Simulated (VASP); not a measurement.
# TaH3Br (Pm-3m) in VASP: notebook

The runs below take TaH3Br through single point, relaxation of cell and atoms, with PBE.

Program: VASP 6.6.1. These are calculated values, not measurements. Logs are shortened: lines on timing, memory, paths and dates and some standing lists are left out, and cuts for length are marked.

## Step 1: The cell of the first run

It takes space group Pm-3m (No. 221, cubic). Conventional cell: a = 3.808 Å, b = 3.808 Å, c = 3.808 Å, α = 90.00°, β = 90.00°, γ = 90.00°. Ta (site symmetry m-3m) has 6 H at 1.90 Å within 2.5 Å. H (site symmetry 4/mmm) has 2 Ta at 1.90 Å within 2.5 Å. Within 3.6 Å of Br (site symmetry m-3m) lie 12 H at 2.69 Å and 8 Ta at 3.30 Å.

The cell was generated, and may not be a known phase.

## Step 2: Single point, PBE, collinear spin

INCAR reads:

```
  PREC = Accurate
  ENCUT = 500
  EDIFF = 1E-6
  ISMEAR = 0
  SIGMA = 0.1
  LREAL = F
  LASPH = T
  NELM = 200
  ALGO = Normal
  ISIF = 2
  LWAVE = F
  LCHARG = F
  ISPIN = 2
  MAGMOM = 1 0 0 0 0
  LORBIT = 11
  LMAXMIX = 4
  GGA = PE
  NBANDS = 22
  GGA_COMPAT = F
```

KPOINTS reads:

```
Automatic mesh
0
Gamma
  4 4 4
```

POSCAR reads:

```
TaH3Br
1.0
    3.8077570332      0.0000000000      0.0000000000
    0.0000000000      3.8077570332      0.0000000000
    0.0000000000      0.0000000000      3.8077570332
Ta H Br
1 3 1
Direct
    0.5000000000      0.5000000000      0.5000000000
    0.5000000000      0.5000000000      0.0000000000
    0.0000000000      0.5000000000      0.5000000000
    0.5000000000      0.0000000000      0.5000000000
    0.0000000000      0.0000000000      0.0000000000
```

Potentials or basis: VASP PAW PBE potentials, release 64 (Ta_pv, H, Br).

Launch:

```console
> cat potpaw_PBE.64/Ta_pv/POTCAR potpaw_PBE.64/H/POTCAR potpaw_PBE.64/Br/POTCAR > POTCAR
> mpirun -np 1 vasp_std > vasp.out
```

OUTCAR:

```text
PREC = Accurate
   ENCUT = 500
   EDIFF = 1E-6
   ISMEAR = 0
   LREAL = F
   LASPH = T
   NELM = 200
   ISIF = 2
   ISPIN = 2
   LORBIT = 11
   GGA = PE

 ion  position               nearest neighbor table
   1  0.500  0.500  0.500-   2 1.90   3 1.90   4 1.90   2 1.90   4 1.90   3 1.90
   2  0.500  0.500  0.000-   1 1.90   1 1.90
   3  0.000  0.500  0.500-   1 1.90   1 1.90
   4  0.500  0.000  0.500-   1 1.90   1 1.90
   5  0.000  0.000  0.000-

  LATTYP: Found a simple cubic cell.
 ALAT       =     3.8077570332

  Lattice vectors:

 A1 = (   3.8077570332,   0.0000000000,   0.0000000000)
 A2 = (   0.0000000000,   3.8077570332,   0.0000000000)
 A3 = (   0.0000000000,   0.0000000000,   3.8077570332)

Analysis of symmetry for initial positions (statically):
=====================================================================
 Subroutine PRICEL returns:
 Original cell was already a primitive cell.

 Routine SETGRP: Setting up the symmetry group for a
 simple cubic supercell.

 Subroutine GETGRP returns: Found 48 space group operations
 (whereof 48 operations were pure point group operations)
 out of a pool of 48 trial point group operations.

The static configuration has the point symmetry O_h .

Analysis of symmetry for dynamics (positions and initial velocities):
=====================================================================
 Subroutine PRICEL returns:
 Original cell was already a primitive cell.

 Routine SETGRP: Setting up the symmetry group for a
 simple cubic supercell.

 Subroutine GETGRP returns: Found 48 space group operations
 (whereof 48 operations were pure point group operations)
 out of a pool of 48 trial point group operations.

The dynamic configuration has the point symmetry O_h .

Analysis of structural, dynamic, and magnetic symmetry:
=====================================================================
 Subroutine PRICEL returns:
 Original cell was already a primitive cell.

 Routine SETGRP: Setting up the symmetry group for a
 simple cubic supercell.

 Subroutine GETGRP returns: Found 48 space group operations
 (whereof 48 operations were pure point group operations)
 out of a pool of 48 trial point group operations.

The overall configuration has the point symmetry O_h .

 Subroutine INISYM returns: Found 48 space group operations
 (whereof 48 operations are pure point group operations),
 and found     1 'primitive' translations

----------------------------------------------------------------------------------------

                                     Primitive cell

  volume of cell :      55.2087

  direct lattice vectors                    reciprocal lattice vectors
     3.807757033  0.000000000  0.000000000     0.262621798  0.000000000  0.000000000
     0.000000000  3.807757033  0.000000000     0.000000000  0.262621798  0.000000000
     0.000000000  0.000000000  3.807757033     0.000000000  0.000000000  0.262621798

  length of vectors
     3.807757033  3.807757033  3.807757033     0.262621798  0.262621798  0.262621798

  position of ions in fractional coordinates (direct lattice)
     0.500000000  0.500000000  0.500000000
     0.500000000  0.500000000  0.000000000
     0.000000000  0.500000000  0.500000000
     0.500000000  0.000000000  0.500000000
     0.000000000  0.000000000  0.000000000

  ion indices of the primitive-cell ions
   primitive index   ion index
                 1           1
                 2           2
                 3           3
                 4           4
                 5           5

----------------------------------------------------------------------------------------

 KPOINTS: Automatic mesh

Automatic generation of k-mesh.
 Grid dimensions read from file:
 generate k-points for:    4    4    4

 Generating k-lattice:

  Cartesian coordinates                     Fractional coordinates (reciprocal lattice)
     0.065655450  0.000000000  0.000000000     0.250000000  0.000000000  0.000000000
     0.000000000  0.065655450  0.000000000     0.000000000  0.250000000  0.000000000
     0.000000000  0.000000000  0.065655450     0.000000000  0.000000000  0.250000000

  Length of vectors
     0.065655450  0.065655450  0.065655450

  Shift w.r.t. Gamma in fractional coordinates (k-lattice)
     0.000000000  0.000000000  0.000000000

 Subroutine IBZKPT returns following result:
 ===========================================

 Found     10 irreducible k-points:

 Following reciprocal coordinates:
            Coordinates               Weight
  0.000000  0.000000  0.000000      1.000000
  0.250000  0.000000  0.000000      6.000000
  0.500000  0.000000  0.000000      3.000000
  0.250000  0.250000  0.000000     12.000000
  0.500000  0.250000  0.000000     12.000000
  0.500000  0.500000  0.000000      3.000000
  0.250000  0.250000  0.250000      8.000000
  0.500000  0.250000  0.250000     12.000000
  0.500000  0.500000  0.250000      6.000000
  0.500000  0.500000  0.500000      1.000000
[... 29 lines left out ...]
   NELECT =      21.0000    total number of electrons
   NUPDOWN=      -1.0000    fix difference up-down
   EMIN   =  10.00;   EMAX   =-10.00  energy-range for DOS
   EFERMI =   0.00;   METHOD = LEGACY
   ISMEAR =     0;   SIGMA  =   0.10  broadening in eV -4-tet -1-fermi 0-gaus
   EFERMI_NEDOS =   21; number of points for ismear=-14 and -15
   IALGO  =     38    algorithm
   IMIX   =      4    mixing-type and parameters
     AMIX     =   0.40;   BMIX     =  1.00
     AMIX_MAG =   1.60;   BMIX_MAG =  1.00
  volume/ion in A,a.u.               =      11.04        74.51
  Fermi-wavevector in a.u.,A,eV,Ry     =   1.186166  2.241528 19.143249  1.406989
  Thomas-Fermi vector in A             =   2.322344
   LORBIT       =     11    0 simple, 1 ext, 2 COOP (PROOUT), +10 PAW based schemes
   GGA     = PE    functional components
   LHFCALC =     F    Hartree Fock is set to
   AEXX    =    0.0000 exact exchange contribution
   IVDW    =     0    specifies the selected vdW correction
   LEPSILON=     F    determine dielectric tensor
   LRPA    =     F    only Hartree local field effects (RPA)
 spin polarized calculation
 Gauss-broadening in eV      SIGMA  =   0.10
  energy-cutoff  :      500.00
  volume of cell :       55.21
 maximum number of plane-waves:      1420
 NGX is ok and might be reduce to    28

 number of electron      20.9999999 magnetization       0.0629921

 Free energy of the ion-electron system (eV)
  ---------------------------------------------------
  ext. energy  EPLUGINS =         0.00000000
  ---------------------------------------------------
  free energy    TOTEN  =       -21.46998398 eV

  energy without entropy =      -21.45963149  energy(sigma->0) =      -21.46480774

 E-fermi :   4.2172     XC(G=0): -10.5759

 val. band max:        4.0596408920   @ k =   0.2500   0.2500   0.2500
 cond. band min:       4.2613177205   @ k =   0.2500   0.2500   0.0000
 fundamental gap:      0.2016768285
 Fermi energy:         4.2172288377

 spin component 1

 k-point     1 :       0.0000    0.0000    0.0000
  band No.  band energies     occupation
      1     -31.8853      1.00000
      2     -31.8853      1.00000
      3     -31.8853      1.00000
      4     -12.1069      1.00000
      5      -2.6128      1.00000
      6      -1.9028      1.00000
[... 223 lines left out ...]
      5      -1.3118      1.00000
      6      -1.3118      1.00000
[... 14 lines left out ...]
     21      17.7807      0.00000
     22      17.7807      0.00000
 Fermi energy:         4.2172288377

 spin component 2

 k-point     1 :       0.0000    0.0000    0.0000
  band No.  band energies     occupation
      1     -31.8474      1.00000
      2     -31.8474      1.00000
      3     -31.8474      1.00000
      4     -12.1120      1.00000
      5      -2.6001      1.00000
      6      -1.8945      1.00000
[... 224 lines left out ...]
      6      -1.3021      1.00000
[... 14 lines left out ...]
     21      17.7906      0.00000
     22      17.7906      0.00000

------------------------ aborting loop because EDIFF is reached ----------------------------------------

  FORCE on cell =-STRESS in cart. coord.  units (eV):
  Direction    XX          YY          ZZ          XY          YZ          ZX
  --------------------------------------------------------------------------------------
  -------------------------------------------------------------------------------------
  Total       -0.0413153     -0.0413153     -0.0413153      0.0000000      0.0000000     -0.0000000
  in kB       -1.1989844     -1.1989844     -1.1989844      0.0000000      0.0000000     -0.0000000
  external PRESSURE =      -1.1989844 kB  Pullay stress =       0.0000000 kB

 VOLUME and BASIS-vectors are now :
 -----------------------------------------------------------------------------
  energy-cutoff  :      500.00
  volume of cell :       55.21
      direct lattice vectors                 reciprocal lattice vectors
     3.807757033  0.000000000  0.000000000     0.262621798  0.000000000  0.000000000
     0.000000000  3.807757033  0.000000000     0.000000000  0.262621798  0.000000000
     0.000000000  0.000000000  3.807757033     0.000000000  0.000000000  0.262621798

 POSITION                                       TOTAL-FORCE (eV/Angst)
 -----------------------------------------------------------------------------------
      1.90388      1.90388      1.90388         0.000000      0.000000      0.000000
      1.90388      1.90388      0.00000         0.000000      0.000000      0.000000
      0.00000      1.90388      1.90388         0.000000      0.000000      0.000000
      1.90388      0.00000      1.90388         0.000000      0.000000      0.000000
      0.00000      0.00000      0.00000         0.000000      0.000000      0.000000
 -----------------------------------------------------------------------------------
    total drift:                                0.000000      0.000000      0.000000

  FREE ENERGIE OF THE ION-ELECTRON SYSTEM (eV)
  ---------------------------------------------------
  free  energy   TOTEN  =       -21.4699839845 eV

  energy  without entropy=      -21.4596314860  energy(sigma->0) =      -21.46480774

 total charge

# of ion       s       p       d       tot
------------------------------------------
    1        0.293   6.143   2.096   8.533
    2        0.587   0.011   0.000   0.598
    3        0.587   0.011   0.000   0.598
    4        0.587   0.011   0.000   0.598
    5        1.659   3.091   0.037   4.786
--------------------------------------------------
tot          3.712   9.267   2.133  15.112

 magnetization (x)

# of ion       s       p       d       tot
------------------------------------------
    1        0.001   0.000   0.055   0.055
    2       -0.001   0.000   0.000  -0.001
    3       -0.001   0.000   0.000  -0.001
    4       -0.001   0.000   0.000  -0.001
    5       -0.000  -0.007   0.001  -0.007
--------------------------------------------------
tot         -0.003  -0.007   0.055   0.046
```

Run time: 16 s. Hardware: 1 thread of Intel Xeon (Emerald Rapids), shared host; peak memory 0.18 GiB.

What came out:

```
Free energy                                           : -21.4700 eV
Pressure                                              : -0.1 GPa
Net moment                                            : 0.06 μB per cell
Site moments                                          : Ta +0.06; H -0.00; Br -0.01 μB
Valence electrons inside the program's atomic spheres : Ta 8.53; H 0.60; Br 4.79
```

Levels at points of the mesh, in eV from the Fermi level:
Spin up:
```tsv
k point	band 7	band 8	band 9	band 10	band 11	band 12	band 13	band 14
(0.00, 0.00, 0.00)	-6.12	-3.44	-3.44	-3.44	0.56	0.56	0.56	7.62
(0.50, 0.00, 0.00)	-3.68	-3.68	-3.45	-1.39	0.73	1.17	1.17	1.33
(0.50, 0.50, 0.00)	-6.30	-2.80	-0.97	-0.60	-0.60	-0.41	-0.41	0.73
(0.50, 0.50, 0.50)	-5.53	-3.68	-3.68	-3.68	0.79	0.79	1.53	1.53
```
Spin down:
```tsv
k point	band 8	band 9	band 10	band 11	band 12	band 13
(0.00, 0.00, 0.00)	-3.44	-3.44	-3.44	0.63	0.63	0.63
(0.50, 0.00, 0.00)	-3.67	-3.45	-1.39	0.79	1.21	1.21
(0.50, 0.50, 0.00)	-2.81	-0.91	-0.60	-0.60	-0.35	-0.35
(0.50, 0.50, 0.50)	-3.68	-3.68	-3.68	0.81	0.81	1.58
```

Caveat: the k points lie up to 0.41 Å⁻¹ apart; spin-orbit coupling is left out, which moves the levels of the heavy elements.

## Step 3: Relaxation of cell and atoms, PBE

This run uses another cell than the first one, of 12.30 Å³/atom.

INCAR reads:

```
SYSTEM = TaH3Br
PREC     = Accurate       ! precision mode
ENCUT    = 500            ! plane-wave cutoff, eV
EDIFF    = 1E-7           ! SCF threshold, eV
ISMEAR   = 0              ! smearing method
SIGMA    = 0.1            ! smearing width, eV
LREAL    = .FALSE.        ! projectors in reciprocal space
LASPH    = .TRUE.         ! aspherical terms in the spheres
NELM     = 120            ! most SCF steps
ALGO     = Normal         ! electronic algorithm
ISIF     = 3              ! what is computed and relaxed
LWAVE    = .FALSE.        ! write WAVECAR
LCHARG   = .FALSE.        ! write CHGCAR
GGA      = PE             ! functional
IBRION   = 2              ! ionic algorithm
NSW      = 90             ! ionic steps
EDIFFG   = -0.04          ! ionic threshold
GGA_COMPAT= .FALSE.      
NELMIN   = 4
```

KPOINTS reads:

```
Automatic mesh
0
G
  4 4 4
  0 0 0
```

POSCAR: that of step 2 with these lines changed.

```diff
@@ -2,5 +2,5 @@
 1.0
-    3.8077570332      0.0000000000      0.0000000000
-    0.0000000000      3.8077570332      0.0000000000
-    0.0000000000      0.0000000000      3.8077570332
+    3.9468618300      0.0000000000      0.0000000000
+    0.0000000000      3.9468618300      0.0000000000
+    0.0000000000      0.0000000000      3.9468618300
 Ta H Br
```

Potentials or basis: VASP PAW PBE potentials, release 64 (Ta_pv, H, Br).

Launch:

```console
> cat potpaw_PBE.64/Ta_pv/POTCAR potpaw_PBE.64/H/POTCAR potpaw_PBE.64/Br/POTCAR > POTCAR
> mpirun -np 1 vasp_std > vasp.out
```

It took 50 s on 1 thread of Intel Xeon 8481C, shared host; peak memory 0.18 GiB.

Results (log left out):

```yaml
Free_energy: -21.4749 eV
Relaxed_volume: 11.04 Å³/atom
Relaxed_cell: a = 3.808 Å, b = 3.808 Å, c = 3.808 Å, α = 90.00°, β = 90.00°, γ = 90.00°
Space_group_after_relaxing_to_0.1_Å: Pm-3m (No. 221)
Energy_gained_by_relaxing: 34.8 meV/atom
Ionic_steps: 3
Pressure_after_relaxing: -0.1 GPa
Band_gap_on_the_k_mesh: zero (an odd number of electrons rules out a gap without spin polarisation)
```

The path:
| step | energy change (eV) | largest force (eV/Å) | pressure (GPa) | volume (Å³) |
| --- | --- | --- | --- | --- |
| 1 | 0.0000 | 0.0000 | -8.06 | 61.48 |
| 2 | -0.1693 | 0.0000 | -1.56 | 56.14 |
| 3 | -0.1741 | 0.0000 | -0.08 | 55.22 |

Final structure:
```cif
data_structure
_symmetry_space_group_name_H-M 'P 1'
_symmetry_Int_Tables_number 1
_cell_length_a 3.8080
_cell_length_b 3.8080
_cell_length_c 3.8080
_cell_angle_alpha 90.000
_cell_angle_beta 90.000
_cell_angle_gamma 90.000
_cell_volume 55.22
loop_
_atom_site_label
_atom_site_type_symbol
_atom_site_fract_x
_atom_site_fract_y
_atom_site_fract_z
_atom_site_occupancy
Ta1 Ta 0.50000 0.50000 0.50000 1
H1 H 0.50000 0.50000 0.00000 1
H2 H 0.00000 0.50000 0.50000 1
H3 H 0.50000 0.00000 0.50000 1
Br1 Br 0.00000 0.00000 0.00000 1
```

Levels at points of the mesh, in eV from the Fermi level:
```
           k point  band 6  band 7  band 8  band 9  band 10  band 11  band 12  band 13  band 14
(0.00, 0.00, 0.00)   -6.12   -6.12   -3.45   -3.45    -3.45     0.59     0.59     0.59     7.61
(0.50, 0.00, 0.00)   -5.90   -3.68   -3.68   -3.45    -1.39     0.75     1.18     1.18     1.34
(0.50, 0.50, 0.00)   -6.31   -6.31   -2.81   -0.95    -0.61    -0.61    -0.39    -0.39     0.74
(0.50, 0.50, 0.50)   -5.53   -5.53   -3.68   -3.68    -3.68     0.79     0.79     1.54     1.54
```

Caveat: the k points lie up to 0.41 Å⁻¹ apart in the final cell, too coarse for converged energies and pressures of a metal; spin-orbit coupling is left out, which moves the levels of the heavy elements; an odd number of electrons without spin polarisation forces a metal; a magnetic or distorted state may lie lower.

## Step 4: Relaxation of cell and atoms, PBE

INCAR reads:

```
SYSTEM = TaH3Br
PREC = Accurate ; ENCUT = 500
EDIFF = 1E-7 ; ISMEAR = 0
SIGMA = 0.1 ; LREAL = .FALSE.
LASPH = .TRUE. ; NELM = 120
ALGO = Normal ; ISIF = 3
LWAVE = .FALSE. ; LCHARG = .FALSE.
GGA = PE ; IBRION = 2
NSW = 100 ; EDIFFG = -0.01
GGA_COMPAT = .FALSE. ; NELMIN = 4
```

KPOINTS reads:

```
Automatic mesh
0
G
  10 10 10
  0 0 0
```

POSCAR: that of step 3 with these lines changed.

```diff
@@ -2,5 +2,5 @@
 1.0
-    3.9468618300      0.0000000000      0.0000000000
-    0.0000000000      3.9468618300      0.0000000000
-    0.0000000000      0.0000000000      3.9468618300
+    3.8077570332      0.0000000000      0.0000000000
+    0.0000000000      3.8077570332      0.0000000000
+    0.0000000000      0.0000000000      3.8077570332
 Ta H Br
```

Launch:

```console
> cat potpaw_PBE.64/Ta_pv/POTCAR potpaw_PBE.64/H/POTCAR potpaw_PBE.64/Br/POTCAR > POTCAR
> mpirun -np 1 vasp_std > vasp.out
```

Run time: 95 s. Hardware: 1 thread of Intel Xeon 8481C, shared host; peak memory 0.19 GiB.

Results (log left out):

```
Free energy                           : -21.5802 eV
Relaxed volume                        : 10.98 Å³/atom
Relaxed cell                          : a = 3.800 Å, b = 3.800 Å, c = 3.800 Å, α = 90.00°, β = 90.00°, γ = 90.00°
Space group after relaxing (to 0.1 Å) : Pm-3m (No. 221)
Energy gained by relaxing             : 0.1 meV/atom
Ionic steps                           : 2
Pressure after relaxing               : -0.1 GPa
Band gap on the k mesh                : zero (an odd number of electrons rules out a gap without spin polarisation)
```

The path:
| step | energy change (eV) | largest force (eV/Å) | pressure (GPa) | volume (Å³) |
| --- | --- | --- | --- | --- |
| 1 | 0.0000 | 0.0000 | -0.60 | 55.21 |
| 2 | -0.0007 | 0.0000 | -0.06 | 54.88 |

Final structure:
```cif
data_structure
_symmetry_space_group_name_H-M 'P 1'
_symmetry_Int_Tables_number 1
_cell_length_a 3.8001
_cell_length_b 3.8001
_cell_length_c 3.8001
_cell_angle_alpha 90.000
_cell_angle_beta 90.000
_cell_angle_gamma 90.000
_cell_volume 54.88
loop_
_atom_site_label
_atom_site_type_symbol
_atom_site_fract_x
_atom_site_fract_y
_atom_site_fract_z
_atom_site_occupancy
Ta1 Ta 0.50000 0.50000 0.50000 1
H1 H 0.50000 0.50000 0.00000 1
H2 H 0.00000 0.50000 0.50000 1
H3 H 0.50000 0.00000 0.50000 1
Br1 Br 0.00000 0.00000 0.00000 1
```

Levels at points of the mesh, in eV from the Fermi level:
| k point | band 6 | band 7 | band 8 | band 9 | band 10 | band 11 | band 12 | band 13 | band 14 |
| --- | --- | --- | --- | --- | --- | --- | --- | --- | --- |
| (0.00, 0.00, 0.00) | -6.24 | -6.24 | -3.57 | -3.57 | -3.57 | 0.56 | 0.56 | 0.56 | 7.55 |
| (0.50, 0.00, 0.00) | -6.02 | -3.80 | -3.80 | -3.56 | -1.48 | 0.73 | 1.15 | 1.15 | 1.31 |
| (0.50, 0.50, 0.00) | -6.45 | -6.45 | -2.93 | -1.01 | -0.71 | -0.71 | -0.44 | -0.44 | 0.72 |
| (0.50, 0.50, 0.50) | -5.67 | -5.67 | -3.80 | -3.80 | -3.80 | 0.77 | 0.77 | 1.52 | 1.52 |

Caveat: spin-orbit coupling is left out, which moves the levels of the heavy elements; an odd number of electrons without spin polarisation forces a metal; a magnetic or distorted state may lie lower.

## Step 5: Overview

| task | spin | cell | k mesh | gap on the mesh (eV) | pressure (GPa) | relaxed volume (Å³/atom) |
| --- | --- | --- | --- | --- | --- | --- |
| single point | collinear | a = 3.808 Å, 5 atoms | 4 × 4 × 4 | none | -0.1 | - |
| relaxation of cell and atoms | off | relaxed from a = 3.947 Å, 5 atoms | 4 × 4 × 4 | none | -0.1 | 11.04 |
| relaxation of cell and atoms | off | relaxed from a = 3.808 Å, 5 atoms | 10 × 10 × 10 | none | -0.1 | 10.98 |

Alike in all rows: level PBE; potentials or basis VASP PAW PBE potentials, release 64 (Ta_pv, H, Br); cutoff (eV) 500; smearing gaussian 0.1 eV.

Caveats: some runs use coarse meshes; spin-orbit coupling is left out, which moves the levels of the heavy elements; an odd number of electrons without spin polarisation forces a metal (at least some runs); a magnetic or distorted state may lie lower (at least some runs).

Total energies depend on the potentials used, so only differences within one code and one set of settings carry meaning.

The gap in the log of VASP goes by the Fermi energy; the results here count the filled bands.